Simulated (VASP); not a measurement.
# Mn (Fm-3m) in VASP: a series of runs

Mn is run at these levels: PBE; tasks: single point.

All numbers are computed with VASP 6.6.1; they aren't measurements. Logs are shortened: lines on timing, memory, paths and dates and some standing lists are left out, and cuts for length are marked.

## 1. The cell of the first run

It takes space group Fm-3m (No. 225, cubic). Conventional cell: a = 3.504 Å, b = 3.504 Å, c = 3.504 Å, α = 90.00°, β = 90.00°, γ = 90.00°. Mn (site symmetry m-3m) has 12 Mn at 2.48 Å within 3.3 Å.

## 2. Single point, PBE

INCAR reads:

```
PREC = Accurate
ENCUT = 500
EDIFF = 1E-6
ISMEAR = -1
SIGMA = 0.1
LREAL = False
LASPH = True
NELM = 120
ALGO = Normal
ISIF = 2
LWAVE = False
LCHARG = False
GGA = PE
NBANDS = 12
GGA_COMPAT = False
```

KPOINTS reads:

```
Automatic mesh
0
Gamma
  8 8 8
```

POSCAR reads:

```
Mn
1.0
    0.0000000000      1.7519522832      1.7519522832
    1.7519522832      0.0000000000      1.7519522832
    1.7519522832      1.7519522832      0.0000000000
Mn
1
Direct
    0.0000000000      0.0000000000      0.0000000000
```

Potentials or basis: VASP PAW PBE potentials, release 64 (Mn_pv).

Launch:

```console
$ cat potpaw_PBE.64/Mn_pv/POTCAR > POTCAR
$ mpirun -np 1 vasp_std > vasp.out
```

OUTCAR:

```text
PREC = Accurate
   ENCUT = 500
   EDIFF = 1E-6
   ISMEAR = -1
   LREAL = False
   LASPH = True
   NELM = 120
   ISIF = 2
   GGA = PE

 ion  position               nearest neighbor table
   1  0.000  0.000  0.000-

  LATTYP: Found a face centered cubic cell.
 ALAT       =     3.5039045664

  Lattice vectors:

 A1 = (   0.0000000000,   1.7519522832,   1.7519522832)
 A2 = (   1.7519522832,   0.0000000000,   1.7519522832)
 A3 = (   1.7519522832,   1.7519522832,   0.0000000000)

Analysis of symmetry for initial positions (statically):
=====================================================================
 Subroutine PRICEL returns:
 Original cell was already a primitive cell.

 Routine SETGRP: Setting up the symmetry group for a
 face centered cubic supercell.

 Subroutine GETGRP returns: Found 48 space group operations
 (whereof 48 operations were pure point group operations)
 out of a pool of 48 trial point group operations.

The static configuration has the point symmetry O_h .

Analysis of symmetry for dynamics (positions and initial velocities):
=====================================================================
 Subroutine PRICEL returns:
 Original cell was already a primitive cell.

 Routine SETGRP: Setting up the symmetry group for a
 face centered cubic supercell.

 Subroutine GETGRP returns: Found 48 space group operations
 (whereof 48 operations were pure point group operations)
 out of a pool of 48 trial point group operations.

The dynamic configuration has the point symmetry O_h .

 Subroutine INISYM returns: Found 48 space group operations
 (whereof 48 operations are pure point group operations),
 and found     1 'primitive' translations

----------------------------------------------------------------------------------------

                                     Primitive cell

  volume of cell :      10.7547

  direct lattice vectors                    reciprocal lattice vectors
     0.000000000  1.751952283  1.751952283    -0.285395901  0.285395901  0.285395901
     1.751952283  0.000000000  1.751952283     0.285395901 -0.285395901  0.285395901
     1.751952283  1.751952283  0.000000000     0.285395901  0.285395901 -0.285395901

  length of vectors
     2.477634680  2.477634680  2.477634680     0.494320200  0.494320200  0.494320200

[... 76 lines left out ...]
   ENCUT  =  500.0 eV  36.75 Ry    6.06 a.u.   4.52  4.52  4.52*2*pi/ulx,y,z
   NELM   =    120;   NELMIN=  2; NELMDL= -5     # of ELM steps
   EDIFF  = 0.1E-05   stopping-criterion for ELM
   LREAL  =      F    real-space projection
   EDIFFG = 0.1E-04   stopping-criterion for IOM
   NSW    =      0    number of steps for IOM
   IBRION =     -1    ionic relax: 0-MD 1-quasi-New 2-CG
   NFREE  =      0    steps in history (QN), initial steepest desc. (CG)
   ISIF   =      2    stress and relaxation
   ISYM   =      2    0-nonsym 1-usesym 2-fastsym
   POTIM  = 0.5000    time-step for ionic-motion
   TEBEG  =    0.0;   TEEND  =   0.0 temperature during run
   PSTRESS=    0.0 pullay stress
   NELECT =      13.0000    total number of electrons
   NUPDOWN=      -1.0000    fix difference up-down
   EMIN   =  10.00;   EMAX   =-10.00  energy-range for DOS
   EFERMI =   0.00;   METHOD = LEGACY
   ISMEAR =    -1;   SIGMA  =   0.10  broadening in eV -4-tet -1-fermi 0-gaus
   EFERMI_NEDOS =   21; number of points for ismear=-14 and -15
   IALGO  =     38    algorithm
   IMIX   =      4    mixing-type and parameters
     AMIX     =   0.40;   BMIX     =  1.00
     AMIX_MAG =   1.60;   BMIX_MAG =  1.00
  volume/ion in A,a.u.               =      10.75        72.58
  Fermi-wavevector in a.u.,A,eV,Ry     =   1.743908  3.295509 41.378264  3.041217
  Thomas-Fermi vector in A             =   2.815890
   LORBIT       =      0    0 simple, 1 ext, 2 COOP (PROOUT), +10 PAW based schemes
   GGA     = PE    functional components
   LHFCALC =     F    Hartree Fock is set to
   AEXX    =    0.0000 exact exchange contribution
   IVDW    =     0    specifies the selected vdW correction
   LEPSILON=     F    determine dielectric tensor
   LRPA    =     F    only Hartree local field effects (RPA)
 non-spin polarized calculation
  energy-cutoff  :      500.00
  volume of cell :       10.75
 maximum number of plane-waves:       290
   NGX =  9   NGY =  9   NGZ =  9

 number of electron      12.9999998 magnetization

 Free energy of the ion-electron system (eV)
  ---------------------------------------------------
  ext. energy  EPLUGINS =         0.00000000
  ---------------------------------------------------
  free energy    TOTEN  =        -8.93961249 eV

  energy without entropy =       -8.88672827  energy(sigma->0) =       -8.91317038

 E-fermi :  10.5311     XC(G=0): -14.0148

 val. band max:       10.3834760000   @ k =   0.5000   0.2500   0.1250
 cond. band min:      10.5661537954   @ k =  -0.1250   0.1250   0.0000
 fundamental gap:      0.1826777954
 Fermi energy:        10.5310734248

 k-point     1 :       0.0000    0.0000    0.0000
  band No.  band energies     occupation
      1     -37.1438      2.00000
      2     -37.1438      2.00000
      3     -37.1438      2.00000
      4       2.1844      2.00000
      5       9.3592      1.99998
      6       9.3592      1.99998
      7       9.3592      1.99998
      8      11.0477      0.01134
      9      11.0477      0.01134
     10      31.8713      0.00000
     11      37.6876      0.00000
     12      37.6876      0.00000
[... 331 lines left out ...]
 k-point    24 :      -0.3750    0.2500    0.1250
  band No.  band energies     occupation
      1     -37.7946      2.00000
      2     -37.4399      2.00000
      3     -37.3052      2.00000
      4       7.0890      2.00000
      5       7.9732      2.00000
      6       9.1018      2.00000
      7      10.1803      1.94184
      8      12.0871      0.00000
      9      15.9418      0.00000
     10      19.5850      0.00000
     11      27.7510      0.00000
     12      29.5654      0.00000

 [... further k-points ...]
[... 5 lines left out ...]
  --------------------------------------------------------------------------------------
  -------------------------------------------------------------------------------------
  Total       -0.0162496     -0.0162496     -0.0162496      0.0000000      0.0000000      0.0000000
  in kB       -2.4207834     -2.4207834     -2.4207834      0.0000000      0.0000000      0.0000000
  external PRESSURE =      -2.4207834 kB  Pullay stress =       0.0000000 kB

 VOLUME and BASIS-vectors are now :
 -----------------------------------------------------------------------------
  energy-cutoff  :      500.00
  volume of cell :       10.75
      direct lattice vectors                 reciprocal lattice vectors
     0.000000000  1.751952283  1.751952283    -0.285395901  0.285395901  0.285395901
     1.751952283  0.000000000  1.751952283     0.285395901 -0.285395901  0.285395901
     1.751952283  1.751952283  0.000000000     0.285395901  0.285395901 -0.285395901

 POSITION                                       TOTAL-FORCE (eV/Angst)
 -----------------------------------------------------------------------------------
      0.00000      0.00000      0.00000         0.000000      0.000000      0.000000
 -----------------------------------------------------------------------------------
    total drift:                                0.000000     -0.000000     -0.000000

  FREE ENERGIE OF THE ION-ELECTRON SYSTEM (eV)
  ---------------------------------------------------
  free  energy   TOTEN  =        -8.9396124897 eV

  energy  without entropy=       -8.8867282670  energy(sigma->0) =       -8.91317038
```

stdout:

```text
POSCAR found type information on POSCAR Mn
 POSCAR found :  1 types and       1 ions
 scaLAPACK will be used
 LDA part: xc-table for (Slater+PW92), standard interpolation
 POSCAR, INCAR and KPOINTS ok, starting setup
 FFT: planning ... GRIDC
 FFT: planning ... GRID_SOFT
 FFT: planning ... GRID
 WAVECAR not read
 entering main loop
```

Run time: 7 s. Hardware: 1 thread of Intel Xeon 8259CL, shared host; peak memory 0.12 GiB.

Results:

* Free energy: -8.9396 eV
* Pressure: -0.2 GPa

Caveat: the k points lie up to 0.39 Å⁻¹ apart; the run has no spin polarisation.

## 3. Single point, PBE, collinear spin, ferromagnetic start

INCAR reads:

```
SYSTEM = Mn
ALGO     = Normal         ! electronic algorithm
EDIFF    = 1E-6           ! SCF threshold, eV
ENCUT    = 500            ! plane-wave cutoff, eV
GGA      = PE             ! functional
GGA_COMPAT= .FALSE.      
ISIF     = 2              ! what is computed and relaxed
ISMEAR   = -1             ! smearing method
ISPIN    = 2              ! spin polarisation
LASPH    = .TRUE.         ! aspherical terms in the spheres
LCHARG   = .FALSE.        ! write CHGCAR
LMAXMIX  = 4              ! l up to which the mixer works
LORBIT   = 11             ! projections on sites
LREAL    = .FALSE.        ! projectors in reciprocal space
LWAVE    = .FALSE.        ! write WAVECAR
MAGMOM   = 3              ! initial moments
NBANDS   = 16             ! bands
NELM     = 200            ! most SCF steps
PREC     = Accurate       ! precision mode
SIGMA    = 0.1            ! smearing width, eV
```

KPOINTS reads:

```
k-points
0
G
  8 8 8
  0 0 0
```

POSCAR reads:

```
Mn
1.0
    0.0000000000      1.7511768976      1.7511768976
    1.7511768976      0.0000000000      1.7511768976
    1.7511768976      1.7511768976      0.0000000000
Mn
1
Direct
    0.0000000000      0.0000000000      0.0000000000
```

Potentials or basis: VASP PAW PBE potentials, release 64 (Mn_pv).

Launch:

```console
$ cat potpaw_PBE.64/Mn_pv/POTCAR > POTCAR
$ mpirun -np 1 vasp_std > vasp.out
```

OUTCAR:

```text
SYSTEM = Mn
   EDIFF = 1E-6
   ENCUT = 500
   GGA = PE
   ISIF = 2
   ISMEAR = -1
   ISPIN = 2
   LASPH = .TRUE.
   LORBIT = 11
   LREAL = .FALSE.
   NELM = 200
   PREC = Accurate

 ion  position               nearest neighbor table
   1  0.000  0.000  0.000-

  LATTYP: Found a face centered cubic cell.
 ALAT       =     3.5023537952

  Lattice vectors:

 A1 = (   0.0000000000,   1.7511768976,   1.7511768976)
 A2 = (   1.7511768976,   0.0000000000,   1.7511768976)
 A3 = (   1.7511768976,   1.7511768976,   0.0000000000)

Analysis of symmetry for initial positions (statically):
=====================================================================
 Subroutine PRICEL returns:
 Original cell was already a primitive cell.

 Routine SETGRP: Setting up the symmetry group for a
 face centered cubic supercell.

 Subroutine GETGRP returns: Found 48 space group operations
 (whereof 48 operations were pure point group operations)
 out of a pool of 48 trial point group operations.

The static configuration has the point symmetry O_h .

Analysis of symmetry for dynamics (positions and initial velocities):
=====================================================================
 Subroutine PRICEL returns:
 Original cell was already a primitive cell.

 Routine SETGRP: Setting up the symmetry group for a
 face centered cubic supercell.

 Subroutine GETGRP returns: Found 48 space group operations
 (whereof 48 operations were pure point group operations)
 out of a pool of 48 trial point group operations.

The dynamic configuration has the point symmetry O_h .

Analysis of structural, dynamic, and magnetic symmetry:
=====================================================================
 Subroutine PRICEL returns:
 Original cell was already a primitive cell.

 Routine SETGRP: Setting up the symmetry group for a
 face centered cubic supercell.

 Subroutine GETGRP returns: Found 48 space group operations
[... 126 lines left out ...]
   GGA     = PE    functional components
   LHFCALC =     F    Hartree Fock is set to
   AEXX    =    0.0000 exact exchange contribution
   IVDW    =     0    specifies the selected vdW correction
   LEPSILON=     F    determine dielectric tensor
   LRPA    =     F    only Hartree local field effects (RPA)
 spin polarized calculation
  energy-cutoff  :      500.00
  volume of cell :       10.74
 maximum number of plane-waves:       290
   NGX =  9   NGY =  9   NGZ =  9

 number of electron      12.9999999 magnetization       0.0014431

 Free energy of the ion-electron system (eV)
  ---------------------------------------------------
  ext. energy  EPLUGINS =         0.00000000
  ---------------------------------------------------
  free energy    TOTEN  =        -8.93959991 eV

  energy without entropy =       -8.88681999  energy(sigma->0) =       -8.91320995

 E-fermi :  10.5500     XC(G=0): -14.0228

 val. band max:       10.4028952321   @ k =   0.5000   0.2500   0.1250
 cond. band min:      10.5839145469   @ k =  -0.1250   0.1250   0.0000
 fundamental gap:      0.1810193147
 Fermi energy:        10.5500051433

 spin component 1

 k-point     1 :       0.0000    0.0000    0.0000
  band No.  band energies     occupation
      1     -37.1249      1.00000
      2     -37.1249      1.00000
      3     -37.1249      1.00000
      4       2.1972      1.00000
      5       9.3754      0.99999
      6       9.3754      0.99999
[... 435 lines left out ...]
      5       7.9867      1.00000
      6       9.1183      1.00000
[... 8 lines left out ...]
     15      42.1838      0.00000
     16      47.0940      0.00000

 [... further k-points ...]

 spin component 2

 k-point     1 :       0.0000    0.0000    0.0000
  band No.  band energies     occupation
      1     -37.1233      1.00000
      2     -37.1233      1.00000
      3     -37.1233      1.00000
      4       2.1975      1.00000
      5       9.3762      0.99999
      6       9.3762      0.99999
[... 435 lines left out ...]
      5       7.9882      1.00000
      6       9.1190      1.00000
[... 8 lines left out ...]
     15      42.1858      0.00000
     16      47.0944      0.00000

 [... further k-points ...]
[... 5 lines left out ...]
  --------------------------------------------------------------------------------------
  -------------------------------------------------------------------------------------
  Total        0.0085982      0.0085982      0.0085982      0.0000000      0.0000000      0.0000000
  in kB        1.2826161      1.2826161      1.2826161      0.0000000      0.0000000      0.0000000
  external PRESSURE =       1.2826161 kB  Pullay stress =       0.0000000 kB

 VOLUME and BASIS-vectors are now :
 -----------------------------------------------------------------------------
  energy-cutoff  :      500.00
  volume of cell :       10.74
      direct lattice vectors                 reciprocal lattice vectors
     0.000000000  1.751176898  1.751176898    -0.285522268  0.285522268  0.285522268
     1.751176898  0.000000000  1.751176898     0.285522268 -0.285522268  0.285522268
     1.751176898  1.751176898  0.000000000     0.285522268  0.285522268 -0.285522268

 POSITION                                       TOTAL-FORCE (eV/Angst)
 -----------------------------------------------------------------------------------
      0.00000      0.00000      0.00000         0.000000      0.000000      0.000000
 -----------------------------------------------------------------------------------
    total drift:                                0.000000     -0.000000      0.000000

  FREE ENERGIE OF THE ION-ELECTRON SYSTEM (eV)
  ---------------------------------------------------
  free  energy   TOTEN  =        -8.9395999099 eV

  energy  without entropy=       -8.8868199877  energy(sigma->0) =       -8.91320995

 total charge

# of ion       s       p       d       tot
------------------------------------------
    1        0.427   6.402   5.156  11.985

 magnetization (x)

# of ion       s       p       d       tot
------------------------------------------
    1       -0.000  -0.000   0.001   0.001
```

OSZICAR:

```text
N       E                     dE             d eps       ncg     rms          rms(c)
DAV:   1     0.763318844540E+02    0.76332E+02   -0.69012E+03  1928   0.107E+03
DAV:   2    -0.803265767073E+01   -0.84365E+02   -0.79889E+02  2088   0.259E+02
DAV:   3    -0.966830556549E+01   -0.16356E+01   -0.16324E+01  2192   0.389E+01
DAV:   4    -0.967348648692E+01   -0.51809E-02   -0.51808E-02  2328   0.215E+00
DAV:   5    -0.967351643733E+01   -0.29950E-04   -0.29952E-04  2128   0.146E-01    0.165E+01
DAV:   6    -0.889625243888E+01    0.77726E+00   -0.21565E+00  2296   0.295E+01    0.355E+00
DAV:   7    -0.893037887872E+01   -0.34126E-01   -0.11916E-01  2008   0.407E+00    0.216E+00
DAV:   8    -0.893698253744E+01   -0.66037E-02   -0.47563E-03  2104   0.961E-01    0.823E-01
DAV:   9    -0.893718329384E+01   -0.20076E-03   -0.72516E-03  2280   0.830E-01    0.291E-01
DAV:  10    -0.893818482105E+01   -0.10015E-02   -0.17309E-03  2056   0.307E-01    0.174E-01
DAV:  11    -0.893844391979E+01   -0.25910E-03   -0.14930E-04  2264   0.899E-02    0.147E-01
DAV:  12    -0.893928410381E+01   -0.84018E-03   -0.34845E-03  2168   0.404E-01    0.695E-02
DAV:  13    -0.893944725251E+01   -0.16315E-03   -0.19332E-04  2128   0.933E-02    0.509E-02
DAV:  14    -0.893950803653E+01   -0.60784E-04   -0.58429E-05  2288   0.506E-02    0.369E-02
DAV:  15    -0.893958188573E+01   -0.73849E-04   -0.37675E-04  2184   0.129E-01    0.141E-02
DAV:  16    -0.893959740436E+01   -0.15519E-04   -0.72057E-05  2328   0.535E-02    0.462E-03
DAV:  17    -0.893959966876E+01   -0.22644E-05   -0.21405E-06  1824   0.118E-02    0.310E-03
DAV:  18    -0.893959990990E+01   -0.24114E-06   -0.15900E-06  1096   0.845E-03
   1 F= -.89395999E+01 E0= -.89132099E+01  d E =-.527799E-01  mag=     0.0006
```

stdout:

```text
POSCAR found type information on POSCAR Mn
 POSCAR found :  1 types and       1 ions
 scaLAPACK will be used
 LDA part: xc-table for (Slater+PW92), standard interpolation
 POSCAR, INCAR and KPOINTS ok, starting setup
 FFT: planning ... GRIDC
 FFT: planning ... GRID_SOFT
 FFT: planning ... GRID
 WAVECAR not read
 entering main loop
```

It took 26 s on 1 thread of AMD EPYC 7R13, shared host; peak memory 0.09 GiB.

Results:

```
Free energy                                           : -8.9396 eV
Pressure                                              : 0.1 GPa
Net moment                                            : 0.00 μB per cell
Valence electrons inside the program's atomic spheres : Mn 11.98
```

Caveat: the k points lie up to 0.39 Å⁻¹ apart; the starting moments collapsed, and a magnetic state may lie lower.

## 4. Single point, PBE, collinear spin, ferromagnetic start

INCAR reads:

```
SYSTEM = Mn
PREC = Accurate
ENCUT = 500
EDIFF = 1E-6
ISMEAR = -1
SIGMA = 0.05
LREAL = .FALSE.
LASPH = .TRUE.
NELM = 200
ALGO = Normal
ISIF = 2
LWAVE = .FALSE.
LCHARG = .FALSE.
ISPIN = 2
MAGMOM = 3
LORBIT = 11
LMAXMIX = 4
GGA = PE
NBANDS = 16
GGA_COMPAT = .FALSE.
```

KPOINTS reads:

```
regular mesh
0
G
  15 15 15
  0 0 0
```

POSCAR reads:

```
Mn
1.0
    0.0000000000      1.7511769006      1.7511769006
    1.7511769006      0.0000000000      1.7511769006
    1.7511769006      1.7511769006      0.0000000000
Mn
1
Direct
    0.0000000000      0.0000000000      0.0000000000
```

Launch:

```console
$ cat potpaw_PBE.64/Mn_pv/POTCAR > POTCAR
$ mpirun -np 1 vasp_std > vasp.out
```

Run time: 20 s. Hardware: 1 thread of Intel Xeon 6975P-C (Granite Rapids), shared host; peak memory 0.14 GiB.

Results (log left out):

```yaml
Free_energy: -8.9226 eV
Pressure: -0.3 GPa
Net_moment: 0.00 μB per cell
Valence_electrons_inside_the_program's_atomic_spheres: Mn 11.98
```

Levels at points of the mesh, in eV from the Fermi level:
Spin up:
| k point | band 4 | band 5 | band 6 | band 7 | band 8 | band 9 | band 10 | band 11 |
| --- | --- | --- | --- | --- | --- | --- | --- | --- |
| (0.00, 0.00, 0.00) | -8.31 | -1.14 | -1.14 | -1.14 | 0.54 | 0.54 | 21.40 | 27.22 |
Spin down:
```
           k point  band 5  band 6  band 7  band 8  band 9  band 10
(0.00, 0.00, 0.00)   -1.14   -1.14   -1.14    0.54    0.54    21.40
```

Caveat: the starting moments collapsed, and a magnetic state may lie lower.

(Part 1 of 2 ends here.)
